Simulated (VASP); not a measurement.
Set up this calculation in VASP 6.6.1, as the native input.

```
Task                   : electric field gradients
Functional             : PBEsol
Potentials or basis    : VASP PAW PBE potentials, release 64 (La, Ag)
Cutoff                 : 520 eV
k mesh                 : 9 × 9 × 9
Occupations            : fermi-dirac, width 0.08 eV
Spin                   : no spin polarisation
Dipole correction      : no
Further INCAR settings : ALGO = Normal; EDIFF = 1e-08; NBANDS = 18
```

The structure of LaAg lies in POSCAR:

```
LaAg
1.0
    3.7600000000     -0.0376000000     -0.0376000000
   -0.0376000000      3.7600000000     -0.0376000000
   -0.0376000000     -0.0376000000      3.7600000000
La Ag
1 1
Direct
    0.5000000000      0.5000000000      0.5000000000
    0.0000000000      0.0000000000      0.0000000000
```

This cell differs from its parent crystal: equal xy, yz and zx shear strains of -2 %.

One way to write it, as run:

INCAR

```
SYSTEM = LaAg
PREC = Accurate ; ENCUT = 520
EDIFF = 1E-8 ; ISMEAR = -1
SIGMA = 0.08 ; LREAL = .FALSE.
LASPH = .TRUE. ; NELM = 60
ALGO = Normal ; ISIF = 2
LWAVE = .FALSE. ; LCHARG = .FALSE.
GGA = PS ; LEFG = .TRUE.
NBANDS = 18
```

KPOINTS

```
Automatic mesh
0
G
  9 9 9
  0 0 0
```

Potentials or basis: VASP PAW PBE potentials, release 64 (La, Ag).

The run is started by

```sh
$ cat potpaw_PBE.64/La/POTCAR potpaw_PBE.64/Ag/POTCAR > POTCAR
$ mpirun -np 1 vasp_std > vasp.out
```

Results of the run:

| Quantity | Value |
| --- | --- |
| Pressure | -0.3 GPa |
| Band gap on the k mesh | zero (bands 11 and 12 overlap by 2.17 eV) |
| Largest electric field gradient by atom | La -8.0; Ag +10.1 V/Å² |

Caveat: the cell differs from its parent crystal (equal xy, yz and zx shear strains of -2 %); without QUAD_EFG the Cq values of the log hold for a quadrupole moment of 1 mb, not for the nuclei; the PAW data sets were made with another functional, which shifts forces and pressure a little; spin-orbit coupling is left out, which moves the levels of the heavy elements.

Run time: 3 min on 1 thread of AMD EPYC 7R43 64-Core Processor (Zen 3), on a shared host, peak memory 0.21 GiB.
